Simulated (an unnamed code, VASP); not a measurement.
**Two plane-wave programs on GaSb**

```
Ga Sb
1.0
     0.00000    3.20839    2.97922
     3.20839    0.00000    2.97922
     3.20839    3.20839    0.00000
Ga Sb
1 1
Direct
  0.00000 0.00000 0.00000
  0.75000 0.75000 0.75000
```

Change from the starting cell: strain +0.050 along x and y, -0.025 along z, atoms carried along.

Alike in both runs: task single point; functional PBEsol; k mesh 18 × 18 × 18; occupations gaussian, width 0.15 eV; no spin polarisation.

|  | VASP | unnamed code |
| --- | --- | --- |
| version | VASP 6.6.1 | unnamed code |
| potentials or method | VASP PAW PBE potentials, release 64 (Ga_d, Sb) | scalar-relativistic, plane waves, PAW |
| plane-wave cutoff (eV) | 520 | 420 |
| valence electrons in the cell | 18 | 28 |

|  | VASP | unnamed code | unnamed code less VASP |
| --- | --- | --- | --- |
| gap on the k mesh at the Fermi level (eV) | 0.08 | 0.08 | +0.001 |
| least direct gap on the mesh (eV) | 0.36 | 0.36 | 0.000 |
| pressure (GPa) | -3.1 | -3.2 | -0.08 |
| traceless stress, the component that is largest in VASP (GPa) | 1.81 | 1.81 | +0.002 |

VASP's potentials were made for PBE, not for PBEsol. VASP's potentials hold 18 valence electrons a cell and the unnamed code's 28, so a difference there can come from the potentials and not from the codes.

Neither program's run includes spin-orbit coupling.

Run times:

- unnamed code: 12 s of wall time on 2 threads of an Intel Xeon 6975P-C (Granite Rapids), started by `dft run input.yaml --threads 2 --pin off --max-ram 5120MiB --backend cpu --events-out ev --progress --plain --runs-dir out`.

Each run was timed once on a host shared with other jobs, which can slow it. A run may also have computed things that aren't shown. The unnamed code was a development build. These times show the scale of the cost.
